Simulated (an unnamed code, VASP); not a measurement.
**Bi: VASP beside the unnamed code**

```
CELL_PARAMETERS angstrom
2.25774 1.30351 3.92746
-2.25774 1.30351 3.92746
0.00000 -2.60702 3.92746
ATOMIC_POSITIONS crystal
Bi 0.23389 0.23389 0.23389
Bi 0.76611 0.76611 0.76611
```

Change from the starting cell: volume scaled by 0.98, crystal datasets.

Alike in both runs: task electric field gradients; functional PBE; k mesh 11 × 11 × 11; occupations fermi-dirac, width 0.03 eV; no spin polarisation.

|  | VASP | unnamed code |
| --- | --- | --- |
| version | VASP 6.6.1 | unnamed code |
| potentials or method | VASP PAW PBE potentials, release 64 (Bi_d), cutoff 520 eV | all-electron PAW with datasets made for the crystal, scalar-relativistic |

```tsv
	VASP	unnamed code	unnamed code less VASP
pressure (GPa)	2.8	2.9	+0.08
rms of the force components (eV/Å)	0.171	0.167	-0.0040
size of Vzz on the site where it differs most (V/Å²)	34.3	36.5	+2.27
```

Atom by atom the forces differ by 0.004 eV/Å (rms over components). The unnamed code ran all-electron here, and VASP with PAW potentials.

Neither program's run includes spin-orbit coupling.

How long it took:

- unnamed code: 16 s of wall time on 1 thread of an Intel Xeon Platinum 8375C (Ice Lake), started by `dft run input.yaml --threads 1 --pin off --max-ram 3072MiB --backend cpu --events-out ev --progress --plain --runs-dir out`.

Each time is that of a single run on a host shared with other jobs, which can slow it. A time includes anything else that the run computed. The unnamed code was a development build. These times show the scale of the cost.
